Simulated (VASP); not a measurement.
# NaSnCl3 (Cmmm) in VASP: single point with HSE06

Aim: the single point of NaSnCl3 with HSE06.

Program: VASP 6.6.1. These are calculated values, not measurements. Logs are shortened: lines on timing, memory, paths and dates and some standing lists are left out, and cuts for length are marked.

## Step 1: The cell of the first run

It takes space group Cmmm (No. 65, orthorhombic). The conventional cell has a = 7.740 Å, b = 7.896 Å, c = 5.528 Å, α = 90.00°, β = 90.00°, γ = 90.00°. Within 5.1 Å of Na (site symmetry mmm) lie 12 Cl at 3.87 to 3.95 Å and 8 Sn at 4.76 to 4.82 Å. Within 3.6 Å of Sn (site symmetry mmm) lie 6 Cl at 2.76 Å. Within 3.6 Å of Cl (site symmetry mmm) lie 2 Sn at 2.76 Å. Cl (site symmetry 2/m) has 2 Sn at 2.76 Å within 3.6 Å.

## Step 2: Single point, HSE06 (shear xy strain +2.0%)

File POSCAR:

```
NaSnCl3
1.0
    5.5280093351      0.0552800934      0.0000000000
    0.0552800934      5.5280093351      0.0000000000
    0.0000000000      0.0000000000      5.5280093351
Na Sn Cl
1 1 3
Direct
    0.0000000000      0.0000000000      0.0000000000
    0.5000000000      0.5000000000      0.5000000000
    0.5000000000      0.5000000000      0.0000000000
    0.5000000000      0.0000000000      0.5000000000
    0.0000000000      0.5000000000      0.5000000000
```

File INCAR.step1:

```
  PREC = Accurate
  ENCUT = 520
  EDIFF = 1E-5
  ISMEAR = 0
  SIGMA = 0.01
  LREAL = False
  LASPH = True
  NELM = 80
  ALGO = Normal
  ISIF = 2
  LWAVE = True
  LCHARG = False
  GGA = PE
  NBANDS = 29
  KPAR = 4
```

File INCAR.step2:

```
  PREC = Accurate
  ENCUT = 520
  EDIFF = 1E-7
  ISMEAR = 0
  SIGMA = 0.01
  LREAL = False
  LASPH = True
  NELM = 80
  ALGO = Normal
  ISIF = 2
  LWAVE = False
  LCHARG = False
  GGA = PE
  LHFCALC = True
  HFSCREEN = 0.2079
  PRECFOCK = Fast
  ISTART = 1
  NBANDS = 29
  KPAR = 4
```

File KPOINTS:

```
Automatic mesh
0
Gamma
  4 4 4
```

Potentials or basis: VASP PAW PBE potentials, release 64 (Na_pv, Sn_d, Cl).

Run with:

```
$ cat potpaw_PBE.64/Na_pv/POTCAR potpaw_PBE.64/Sn_d/POTCAR potpaw_PBE.64/Cl/POTCAR > POTCAR
$ cp INCAR.step1 INCAR
$ mpirun -np 4 vasp_std > vasp.out
$ cp INCAR.step2 INCAR
$ mpirun -np 4 vasp_std > vasp.out
```

OUTCAR:

```text
PREC = Accurate
   ENCUT = 520
   EDIFF = 1E-7
   ISMEAR = 0
   LREAL = False
   LASPH = True
   NELM = 80
   ISIF = 2
   GGA = PE
   LHFCALC = True
   HFSCREEN = 0.2079
   PRECFOCK = Fast
   ISTART = 1

 ion  position               nearest neighbor table
   1  0.000  0.000  0.000-
   2  0.500  0.500  0.500-   3 2.76   3 2.76   5 2.76   4 2.76   4 2.76   5 2.76
   3  0.500  0.500  0.000-   2 2.76   2 2.76
   4  0.500  0.000  0.500-   2 2.76   2 2.76
   5  0.000  0.500  0.500-   2 2.76   2 2.76

  LATTYP: Found a base centered orthorhombic cell.
 ALAT       =     7.7396079168
 B/A-ratio  =     1.0202020202
 C/A-ratio  =     0.7142492739

  Lattice vectors:

 A1 = (  -0.0552800934,  -5.5280093351,   0.0000000000)
 A2 = (   5.5280093351,   0.0552800934,   0.0000000000)
 A3 = (   0.0000000000,   0.0000000000,   5.5280093351)

Analysis of symmetry for initial positions (statically):
=====================================================================
 Subroutine PRICEL returns:
 Original cell was already a primitive cell.

 Routine SETGRP: Setting up the symmetry group for a
 base centered orthorhombic supercell.

 Subroutine GETGRP returns: Found  8 space group operations
 (whereof  8 operations were pure point group operations)
 out of a pool of  8 trial point group operations.

The static configuration has the point symmetry D_2h.

Analysis of symmetry for dynamics (positions and initial velocities):
=====================================================================
 Subroutine PRICEL returns:
 Original cell was already a primitive cell.

 Routine SETGRP: Setting up the symmetry group for a
 base centered orthorhombic supercell.

 Subroutine GETGRP returns: Found  8 space group operations
 (whereof  8 operations were pure point group operations)
 out of a pool of  8 trial point group operations.

The dynamic configuration has the point symmetry D_2h.

 Subroutine INISYM returns: Found  8 space group operations
 (whereof  8 operations are pure point group operations),
 and found     1 'primitive' translations

----------------------------------------------------------------------------------------

                                     Primitive cell

  volume of cell :     168.9129

[... 97 lines left out ...]
   ISYM   =      3    0-nonsym 1-usesym 2-fastsym
   POTIM  = 0.5000    time-step for ionic-motion
   TEBEG  =    0.0;   TEEND  =   0.0 temperature during run
   PSTRESS=    0.0 pullay stress
   NELECT =      42.0000    total number of electrons
   NUPDOWN=      -1.0000    fix difference up-down
   EMIN   =  10.00;   EMAX   =-10.00  energy-range for DOS
   EFERMI =   0.00;   METHOD = LEGACY
   ISMEAR =     0;   SIGMA  =   0.01  broadening in eV -4-tet -1-fermi 0-gaus
   EFERMI_NEDOS =   21; number of points for ismear=-14 and -15
   IALGO  =     38    algorithm
   IMIX   =      1    mixing-type and parameters
     AMIX     =   0.40;   BMIX     =  1.00
     AMIX_MAG =   1.60;   BMIX_MAG =  1.00
  volume/ion in A,a.u.               =      33.78       227.98
  Fermi-wavevector in a.u.,A,eV,Ry     =   1.029446  1.945371 14.418902  1.059759
  Thomas-Fermi vector in A             =   2.163494
   LORBIT       =      0    0 simple, 1 ext, 2 COOP (PROOUT), +10 PAW based schemes
   GGA     = PE    functional components
   LHFCALC =     T    Hartree Fock is set to
   PRECFOCK=fast      Normal, Fast or Accurate (Low or Medium for compatibility)
   ENCUT4O =  -1.0   cutoff for four orbital integrals eV
   NKREDX  =     1    reduce k-point grid by
   NKREDY  =     1    reduce k-point grid by
   NKREDZ  =     1    reduce k-point grid by
   AEXX    =    0.2500 exact exchange contribution
   HFSCREEN=    0.2079 screening length (either q_TF or 0.3 A-1)
   HFSCREENC=   0.2079 screening length for correlation (either q_TF or 0.3 A-1)
   ENCUTFOCK=  -1.0 apply spherical cutoff to Coloumb kernel
   IVDW    =     0    specifies the selected vdW correction
   LEPSILON=     F    determine dielectric tensor
   LRPA    =     F    only Hartree local field effects (RPA)
 non-spin polarized calculation
 Gauss-broadening in eV      SIGMA  =   0.01
  energy-cutoff  :      520.00
  volume of cell :      168.91
 maximum number of plane-waves:      4596
 NGX is ok and might be reduce to    42

 number of electron      41.9999990 magnetization

 Free energy of the ion-electron system (eV)
  ---------------------------------------------------
  ext. energy  EPLUGINS =         0.00000000
  ---------------------------------------------------
  free energy    TOTEN  =       -19.66160161 eV

  energy without entropy =      -19.66160161  energy(sigma->0) =      -19.66160161

 E-fermi :   2.2523     XC(G=0):  -5.9885

 val. band max:        2.2093314049   @ k =   0.5000   0.5000   0.5000
 cond. band min:       3.3836088926   @ k =   0.0000   0.0000   0.0000
 fundamental gap:      1.1742774877
 Fermi energy:         2.2523405067

 k-point     1 :       0.0000    0.0000    0.0000
  band No.  band energies     occupation
      1     -27.1595      2.00000
      2     -27.1592      2.00000
      3     -27.1587      2.00000
      4     -22.3069      2.00000
      5     -22.3068      2.00000
      6     -22.2543      2.00000
[... 661 lines left out ...]
     28       8.0456      0.00000
     29       9.3732      0.00000

------------------------ aborting loop because EDIFF is reached ----------------------------------------

  FORCE on cell =-STRESS in cart. coord.  units (eV):
  Direction    XX          YY          ZZ          XY          YZ          ZX
  --------------------------------------------------------------------------------------
  -------------------------------------------------------------------------------------
  Total        0.2480665      0.2480665      0.2527694     -0.0568054      0.0000000      0.0000000
  in kB        2.3529671      2.3529671      2.3975750     -0.5388124      0.0000000      0.0000000
  external PRESSURE =       2.3678364 kB  Pullay stress =       0.0000000 kB

 VOLUME and BASIS-vectors are now :
 -----------------------------------------------------------------------------
  energy-cutoff  :      520.00
  volume of cell :      168.91
      direct lattice vectors                 reciprocal lattice vectors
     5.528009335  0.055280093  0.000000000     0.180915036 -0.001809150  0.000000000
     0.055280093  5.528009335  0.000000000    -0.001809150  0.180915036  0.000000000
     0.000000000  0.000000000  5.528009335     0.000000000  0.000000000  0.180896945

 POSITION                                       TOTAL-FORCE (eV/Angst)
 -----------------------------------------------------------------------------------
      0.00000      0.00000      0.00000        -0.000000      0.000000      0.000000
      2.79164      2.79164      2.76400         0.000000      0.000000      0.000000
      2.79164      2.79164      0.00000         0.000000      0.000000      0.000000
      2.76400      0.02764      2.76400        -0.000000      0.000000      0.000000
      0.02764      2.76400      2.76400        -0.000000      0.000000      0.000000
 -----------------------------------------------------------------------------------
    total drift:                                0.000000      0.000000     -0.000002

  FREE ENERGIE OF THE ION-ELECTRON SYSTEM (eV)
  ---------------------------------------------------
  free  energy   TOTEN  =       -19.6616016134 eV

  energy  without entropy=      -19.6616016134  energy(sigma->0) =      -19.66160161
```

OUTCAR.step1:

```text
PREC = Accurate
   ENCUT = 520
   EDIFF = 1E-5
   ISMEAR = 0
   LREAL = False
[... 901 lines left out ...]
      2.79164      2.79164      2.76400         0.000000      0.000000      0.000000
      2.79164      2.79164      0.00000        -0.000000      0.000000      0.000000
      2.76400      0.02764      2.76400        -0.000000      0.000000      0.000000
      0.02764      2.76400      2.76400         0.000000      0.000000      0.000000
 -----------------------------------------------------------------------------------
    total drift:                                0.000000     -0.000000     -0.000000

  FREE ENERGIE OF THE ION-ELECTRON SYSTEM (eV)
  ---------------------------------------------------
  free  energy   TOTEN  =       -16.3619437187 eV

  energy  without entropy=      -16.3619437187  energy(sigma->0) =      -16.36194372
```

It took 34 min on 4 MPI ranks of Intel Xeon Platinum 8488C (Sapphire Rapids), shared host; peak memory 0.48 GiB.

Results:

```
Free energy            : -19.6616 eV
Pressure               : 0.2 GPa
Band gap on the k mesh : 1.17 eV (least direct gap 1.24 eV)
```

Caveat: the cell differs from its parent crystal (shear xy strain +2.0%); the PAW data sets were made with another functional, which shifts forces and pressure a little; spin-orbit coupling is left out, which moves the levels of the heavy elements.
